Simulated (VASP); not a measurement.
Here is a VASP 6.6.1 calculation.

The input POSCAR:

```
NaH
1.0
    0.0000000000      2.4214874114      2.4214874114
    2.4214874114      0.0000000000      2.4214874114
    2.4214874114      2.4214874114      0.0000000000
Na H
1 1
Direct
    0.0000000000      0.0000000000      0.0000000000
    0.5000000000      0.5000000000      0.5000000000
```

File INCAR.step1:

```
ALGO = Normal
EDIFF = 1E-8
ENCUT = 500
GGA = PE
ISMEAR = 0
LASPH = T
LCHARG = F
LREAL = F
LWAVE = T
NELM = 60
PREC = Accurate
SIGMA = 0.01
```

The input INCAR.step2:

```
ALGO = Exact
EDIFF = 1E-8
ENCUT = 500
GGA = PE
ISMEAR = 0
ISTART = 1
LASPH = T
LCHARG = F
LOPTICS = T
LREAL = F
LWAVE = T
NBANDS = 123
NELM = 1
PREC = Accurate
SIGMA = 0.01
```

The input INCAR.step3:

```
ALGO = EVGW0
EDIFF = 1E-8
ENCUT = 500
ENCUTGW = 150.0
GGA = PE
ISMEAR = 0
ISTART = 1
LASPH = T
LCHARG = F
LREAL = F
LWAVE = F
NBANDS = 123
NBANDSGW = 13
NELMGW = 1
NOMEGA = 96
OMEGAMAX = 20
PREC = Accurate
PRECFOCK = Fast
SIGMA = 0.01
```

Contents of KPOINTS:

```
k-points
0
Gamma
  6 6 6
```

Potentials or basis: VASP PAW PBE potentials, release 64 (Na_sv_GW, H_GW).

Launch:

```console
$ cat potpaw_PBE.64/Na_sv_GW/POTCAR potpaw_PBE.64/H_GW/POTCAR > POTCAR
$ cp INCAR.step1 INCAR
$ mpirun -np 1 vasp_std > vasp.out
$ cp INCAR.step2 INCAR
$ mpirun -np 1 vasp_std > vasp.out
$ cp INCAR.step3 INCAR
$ mpirun -np 1 vasp_std > vasp.out
```

Q: Predict the quasiparticle gap.

A: 6.06 eV.

Q: What does it give for the least direct quasiparticle gap?

A: 6.91 eV.

Q: Estimate the band gap of the starting levels on the mesh.

A: 3.80 eV.

Q: Estimate the least direct gap of the starting levels on the mesh.

A: 4.61 eV.

Caveat: the k points lie up to 0.37 Å⁻¹ apart; bands, screening cutoff and mesh are small and nothing is extrapolated, so the quasiparticle values aren't converged; the structure was generated, so it needn't be the stable form of NaH.

Timing: the VASP run behind this (2 atoms in its input) took 4 min (wall time) on one MPI rank of Intel Xeon 6975P-C (Granite Rapids). The host was shared with other jobs.
